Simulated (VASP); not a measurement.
Runs of VASP 6.6.1 on Mn3Si. The structure is that of space group Fm-3m (No. 225), or close to it. The cells are those of the table. 

```csv
task,level,cell,cutoff (eV),gap on the mesh (eV),pressure (GPa),moment (μB)
single point,PBEsol+D3(BJ),"a = 3.900 Å, angles 60.0°, 4 atoms",520,none,(b),1.16
single point,BLYP+D3(BJ),"a = 3.951 Å, angles 60.0°, 4 atoms",520,none,(a),1.05
relaxation of cell and atoms,BLYP+D3(BJ),"relaxed from a = 4.046 Å, angles 60.0°, 4 atoms",600,none,0.0,1.05
single point,r2SCAN,"a = 3.991 Å, angles 60.0°, 4 atoms",520,none,0.4,1.00
```

Alike in all rows: potentials or basis VASP PAW PBE potentials, release 64 (Mn_pv, Si); spin collinear, ferromagnetic start; k mesh 8 × 8 × 8; smearing fermi-dirac 0.05 eV.

Problem. Fill in the values left out.

Solution. (a) 0.6; (b) 0.5.

Caveats: the PAW data sets were made with another functional, which shifts forces and pressure a little.

A gap of «none» marks levels without a gap at the run's occupations.

Wall-clock times with 4 atoms in the input: PBEsol+D3(BJ) single point, 3.4 min; BLYP+D3(BJ) single point, 16 min; r2SCAN single point, 16 min; BLYP+D3(BJ) cell relaxation, 31 min. They ran on one MPI rank of AMD EPYC 9755. Each time covers all that its run computed. The hosts were shared with other jobs.
